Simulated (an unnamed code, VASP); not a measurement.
# BaW: VASP beside the unnamed code

```xyz
6
Lattice="5.3555 0.0000 0.0000 -2.6778 4.6380 0.0000 0.0000 0.0000 6.3658" Properties=species:S:1:pos:R:3 pbc="T T T"
Ba    3.7176    0.0000    4.2439
Ba   -1.8588    3.2195    2.1219
Ba    0.8190    1.4185    0.0000
W     3.0867    0.0000    1.0610
W    -1.5433    2.6731    5.3049
W     1.1344    1.9649    3.1829
```

Alike in both runs: functional PBE; k mesh 6 × 6 × 2; occupations gaussian, width 0.1 eV; no spin polarisation.

The unnamed code relaxed the structure, and its values are those at the end. VASP's run is a single point on that final structure, the one shown.

|  | VASP | unnamed code |
| --- | --- | --- |
| version | VASP 6.6.1 | unnamed code |
| potentials or method | VASP PAW PBE potentials, release 64 (Ba_sv, W_sv) | scalar-relativistic, plane waves, PAW |
| plane-wave cutoff (eV) | 520 | 420 |
| valence electrons in the cell | 72 | 72 |

```csv
,VASP,unnamed code,unnamed code less VASP
gap on the k mesh at the Fermi level (eV),none,none,-
pressure (GPa),2.3,0.3,-2.05
rms of the force components (eV/Å),0.102,0.006,-0.0953
```

A gap of «none» marks a metal or a gap that the smearing closes. The functional is the same, so the differences come from potentials, cutoffs and numerics.

The k mesh is coarse, so the values compare programs but aren't converged. Spin-orbit coupling is off throughout.

How long it took:

- unnamed code: 195 s of wall time on 1 thread of an Arm Neoverse V2, started by `dft run input.yaml --threads 1 --pin off --max-ram 2560MiB --backend cpu --events-out ev --progress --plain --runs-dir out`.

Each run was timed once on a shared host, so it is rough. The unnamed code's time covers its whole relaxation, of 17 steps. The unnamed code was a development build. These times show the scale of the cost.
